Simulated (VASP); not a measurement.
# Al4InAs6 (a cell with a defect) in VASP: single point with PBE

Aim: the single point of Al4InAs6 (a cell with a defect) with PBE.

All numbers are computed with VASP 6.6.1; they aren't measurements. Logs are shortened: lines on timing, memory, paths and dates and some standing lists are left out, and cuts for length are marked.

## 1. The cell of the first run

The cell holds a defect, 11 atoms: a = 6.641 Å, b = 7.000 Å, c = 7.000 Å, α = 120.00°, β = 90.00°, γ = 90.00°.

## 2. Single point, PBE, collinear spin (atoms taken out, then relaxed in part)

Input file INCAR:

```
SYSTEM = Al4InAs6
PREC = Accurate
ENCUT = 520
EDIFF = 1E-6
ISMEAR = 0
SIGMA = 0.02
LREAL = .FALSE.
LASPH = .TRUE.
NELM = 150
ALGO = Normal
ISIF = 2
LWAVE = .FALSE.
LCHARG = .TRUE.
ISPIN = 2
MAGMOM = 1 0 0 0 0 0 0 0 0 0 0
LORBIT = 11
GGA = PE
LELF = .TRUE.
LVHAR = .TRUE.
NBANDS = 42
```

Input file KPOINTS:

```
Automatic mesh
0
Gamma
  2 3 3
  0.5 0 0
```

Input file POSCAR:

```
Al4InAs6
1.0
    0.0000000000      0.0000000000     -6.6411715163
    6.0624807896      3.5001749158      0.0000000000
    0.0000000000     -7.0003498317      0.0000000000
In Al As
1 4 6
Direct
    1.0050119148      0.3333333333      0.3333333333
    1.0000977382      1.0000000000      0.6666666667
    0.4976170252      0.6725111760      0.6806746456
    0.4976170252      0.3414968029      0.9941554906
    0.4976170252      0.9859920211      0.3251698638
    0.5985233508      0.3333333333      0.3333333333
    0.6259313812      1.0000000000      0.6666666667
    0.6526419008      0.6666666667      0.0000000000
    0.1232125863      0.6905633641      0.7295258894
    0.1232125863      0.3722958586      0.9761033026
    0.1232125863      0.9371407773      0.2943708080
```

Potentials or basis: VASP PAW PBE potentials, release 64 (In_d, Al, As).

The run is started by

```
cat potpaw_PBE.64/In_d/POTCAR potpaw_PBE.64/Al/POTCAR potpaw_PBE.64/As/POTCAR > POTCAR
mpirun -np 1 vasp_std > vasp.out
```

OUTCAR:

```text
SYSTEM = Al4InAs6
   PREC = Accurate
   ENCUT = 520
   EDIFF = 1E-6
   ISMEAR = 0
   LREAL = .FALSE.
   LASPH = .TRUE.
   NELM = 150
   ISIF = 2
   ISPIN = 2
   LORBIT = 11
   GGA = PE

 ion  position               nearest neighbor table
   1  0.005  0.333  0.333-   6 2.70  11 2.76  10 2.76   9 2.76
   2  0.000  0.000  0.667-   7 2.48   9 2.55  10 2.55  11 2.55
   3  0.498  0.673  0.681-   8 2.48   7 2.49   6 2.50   9 2.50
   4  0.498  0.341  0.994-   8 2.48   7 2.49   6 2.50  10 2.50
   5  0.498  0.986  0.325-   8 2.48   7 2.49   6 2.50  11 2.50
   6  0.599  0.333  0.333-   5 2.50   4 2.50   3 2.50   1 2.70
   7  0.626  0.000  0.667-   2 2.48   4 2.49   3 2.49   5 2.49
   8  0.653  0.667  0.000-   3 2.48   4 2.48   5 2.48
   9  0.123  0.691  0.730-   3 2.50   2 2.55   1 2.76
  10  0.123  0.372  0.976-   4 2.50   2 2.55   1 2.76
  11  0.123  0.937  0.294-   5 2.50   2 2.55   1 2.76

  LATTYP: Found a hexagonal cell.
 ALAT       =     7.0003498316
 C/A-ratio  =     0.9486913763

  Lattice vectors:

 A1 = (   6.0624807896,   3.5001749158,   0.0000000000)
 A2 = (   0.0000000000,  -7.0003498317,   0.0000000000)
 A3 = (   0.0000000000,   0.0000000000,  -6.6411715163)

Analysis of symmetry for initial positions (statically):
=====================================================================
 Subroutine PRICEL returns:
 Original cell was already a primitive cell.

 Routine SETGRP: Setting up the symmetry group for a
 hexagonal supercell.

 Subroutine GETGRP returns: Found  3 space group operations
 (whereof  1 operations were pure point group operations)
 out of a pool of 24 trial point group operations.

The static configuration has the point symmetry C_1 .
 The point group associated with its full space group is C_3 .

Analysis of symmetry for dynamics (positions and initial velocities):
=====================================================================
 Subroutine PRICEL returns:
 Original cell was already a primitive cell.

 Routine SETGRP: Setting up the symmetry group for a
 hexagonal supercell.

 Subroutine GETGRP returns: Found  3 space group operations
 (whereof  1 operations were pure point group operations)
 out of a pool of 24 trial point group operations.

The dynamic configuration has the point symmetry C_1 .
 The point group associated with its full space group is C_3 .

Analysis of structural, dynamic, and magnetic symmetry:
=====================================================================
 Subroutine PRICEL returns:
 Original cell was already a primitive cell.

 Routine SETGRP: Setting up the symmetry group for a
 hexagonal supercell.

[... 159 lines left out ...]
 spin component 1

 k-point     1 :       0.2500    0.0000    0.0000
  band No.  band energies     occupation
      1     -10.8084      1.00000
      2     -10.8084      1.00000
      3     -10.8078      1.00000
      4     -10.7173      1.00000
      5     -10.7173      1.00000
      6      -8.1468      1.00000
[... 199 lines left out ...]
     38       8.1216      0.00000
     39       8.6226      0.00000
 Fermi energy:         3.2675624821

 spin component 2

 k-point     1 :       0.2500    0.0000    0.0000
  band No.  band energies     occupation
      1     -10.8027      1.00000
      2     -10.8004      1.00000
      3     -10.8003      1.00000
      4     -10.7137      1.00000
      5     -10.7137      1.00000
      6      -8.0389      1.00000
[... 199 lines left out ...]
     38       8.2056      0.00000
     39       8.6933      0.00000
 [bands above 39 left out]

------------------------ aborting loop because EDIFF is reached ----------------------------------------

  FORCE on cell =-STRESS in cart. coord.  units (eV):
  Direction    XX          YY          ZZ          XY          YZ          ZX
  --------------------------------------------------------------------------------------
  -------------------------------------------------------------------------------------
  Total       -3.9948724     -3.9948724     -1.4030635      0.0000004      0.0000000      0.0000000
  in kB      -22.7090348    -22.7090348     -7.9757789      0.0000022      0.0000000      0.0000000
  external PRESSURE =     -17.7979495 kB  Pullay stress =       0.0000000 kB

 VOLUME and BASIS-vectors are now :
 -----------------------------------------------------------------------------
  energy-cutoff  :      520.00
  volume of cell :      281.85
      direct lattice vectors                 reciprocal lattice vectors
     0.000000000  0.000000000 -6.641171516     0.000000000  0.000000000 -0.150575843
     6.062480790  3.500174916  0.000000000     0.164948976  0.000000000  0.000000000
     0.000000000 -7.000349832  0.000000000     0.082474488 -0.142850004  0.000000000

 POSITION                                       TOTAL-FORCE (eV/Angst)
 -----------------------------------------------------------------------------------
      2.02083     -1.16672     -0.03328         0.000000      0.000000     -0.006996
      0.00000     -4.66690     -0.00065         0.000000     -0.000000     -0.003211
      4.07709     -2.41105     -3.30476        -0.000591     -0.000272      0.005199
      2.07032     -5.76414     -3.30476         0.000531     -0.000376      0.005199
      5.97756      1.17484     -3.30476         0.000060      0.000647      0.005199
      2.02083     -1.16672     -3.97490         0.000000     -0.000000     -0.002890
      0.00000     -4.66690     -4.15692         0.000000      0.000000     -0.006741
      4.04165      2.33345     -4.33431         0.000000      0.000000     -0.018069
      4.18653     -2.68984     -0.81828        -0.006847     -0.008069      0.007437
      2.25704     -5.52996     -0.81828         0.010411     -0.001895      0.007437
      5.68140      1.21946     -0.81828        -0.003564      0.009964      0.007437
 -----------------------------------------------------------------------------------
    total drift:                                0.000000      0.000001     -0.000394

  FREE ENERGIE OF THE ION-ELECTRON SYSTEM (eV)
  ---------------------------------------------------
  free  energy   TOTEN  =       -47.1659999681 eV

  energy  without entropy=      -47.1656847336  energy(sigma->0) =      -47.16584235

 total charge

# of ion       s       p       d       tot
------------------------------------------
    1        0.880   0.594   9.870  11.344
    2        0.420   0.330   0.000   0.749
    3        0.409   0.350   0.000   0.759
    4        0.409   0.350   0.000   0.759
    5        0.409   0.350   0.000   0.759
    6        1.210   1.600   0.022   2.832
    7        1.201   1.634   0.024   2.859
    8        1.238   1.525   0.022   2.784
    9        1.261   1.428   0.020   2.709
   10        1.261   1.428   0.020   2.709
   11        1.261   1.428   0.020   2.709
--------------------------------------------------
tot          9.960  11.017   9.998  30.975

 magnetization (x)

# of ion       s       p       d       tot
------------------------------------------
    1       -0.003   0.017   0.002   0.017
    2       -0.000   0.006   0.000   0.006
    3       -0.000   0.008   0.000   0.007
    4       -0.000   0.008   0.000   0.007
    5       -0.000   0.008   0.000   0.007
    6       -0.000   0.021   0.000   0.021
    7        0.000   0.020   0.000   0.020
    8        0.015   0.209   0.000   0.224
    9        0.007   0.087   0.001   0.095
   10        0.007   0.087   0.001   0.095
   11        0.007   0.087   0.001   0.095
--------------------------------------------------
tot          0.031   0.557   0.006   0.594
```

OSZICAR:

```text
N       E                     dE             d eps       ncg     rms          rms(c)
DAV:   1     0.294672171191E+03    0.29467E+03   -0.20912E+04   840   0.113E+03
DAV:   2    -0.116379511689E+02   -0.30631E+03   -0.28893E+03   944   0.234E+02
DAV:   3    -0.464497080285E+02   -0.34812E+02   -0.34061E+02  1094   0.849E+01
DAV:   4    -0.478683597214E+02   -0.14187E+01   -0.14064E+01  1016   0.187E+01
DAV:   5    -0.479233718972E+02   -0.55012E-01   -0.54903E-01  1262   0.379E+00    0.877E+00
DAV:   6    -0.472159822196E+02    0.70739E+00   -0.26880E+00  1216   0.883E+00    0.479E+00
DAV:   7    -0.471500562484E+02    0.65926E-01   -0.12949E+00  1016   0.349E+00    0.273E+00
DAV:   8    -0.471560495493E+02   -0.59933E-02   -0.33300E-01  1032   0.184E+00    0.113E+00
DAV:   9    -0.471636827716E+02   -0.76332E-02   -0.33097E-02  1032   0.737E-01    0.574E-01
DAV:  10    -0.471648136551E+02   -0.11309E-02   -0.94858E-03  1040   0.405E-01    0.301E-01
DAV:  11    -0.471656596574E+02   -0.84600E-03   -0.16286E-03   992   0.161E-01    0.166E-01
DAV:  12    -0.471658940657E+02   -0.23441E-03   -0.44340E-04  1032   0.102E-01    0.657E-02
DAV:  13    -0.471659850940E+02   -0.91028E-04   -0.18633E-04   976   0.556E-02    0.228E-02
DAV:  14    -0.471659947309E+02   -0.96370E-05   -0.21332E-05  1088   0.208E-02    0.127E-02
DAV:  15    -0.471659986916E+02   -0.39607E-05   -0.11854E-05  1016   0.113E-02    0.574E-03
DAV:  16    -0.471659997454E+02   -0.10538E-05   -0.20089E-06   928   0.590E-03    0.263E-03
DAV:  17    -0.471659999681E+02   -0.22271E-06   -0.39333E-07   632   0.263E-03
   1 F= -.47166000E+02 E0= -.47165842E+02  d E =-.315234E-03  mag=     1.2223
```

stdout:

```text
POSCAR found type information on POSCAR InAlAs
 POSCAR found :  3 types and      11 ions
 scaLAPACK will be used
 LDA part: xc-table for (Slater+PW92), standard interpolation
 POSCAR, INCAR and KPOINTS ok, starting setup
 FFT: planning ... GRIDC
 FFT: planning ... GRID_SOFT
 FFT: planning ... GRID
 WAVECAR not read
 entering main loop
```

Wall time 7.7 min (1 thread of AMD EPYC 7R13, shared host); peak memory 0.49 GiB.

What came out:

| Item | Value |
| --- | --- |
| Free energy | -47.1660 eV |
| Pressure | -1.8 GPa |
| Largest force | 0.018 eV/Å |
| Net moment | 1.22 μB per cell |
| Site moments | In +0.02; Al +0.01; As +0.02, +0.22, +0.10 (each value once) μB |
| Valence electrons inside the program's atomic spheres | In 11.34; Al 0.75, 0.76 (each value once); As 2.83, 2.86, 2.78, 2.71 (each value once) |

Forces on the atoms (eV/Å):
```
In   0.000  0.000 -0.007
Al   0.000  0.000 -0.003
Al  -0.001  0.000  0.005
Al   0.001  0.000  0.005
Al   0.000  0.001  0.005
As   0.000  0.000 -0.003
As   0.000  0.000 -0.007
As   0.000  0.000 -0.018
As  -0.007 -0.008  0.007
As   0.010 -0.002  0.007
As  -0.004  0.010  0.007
```

Caveat: the k points lie up to 0.47 Å⁻¹ apart; the cell differs from its parent crystal (atoms taken out, then relaxed in part); a moment this small can come from the mesh or the smearing.
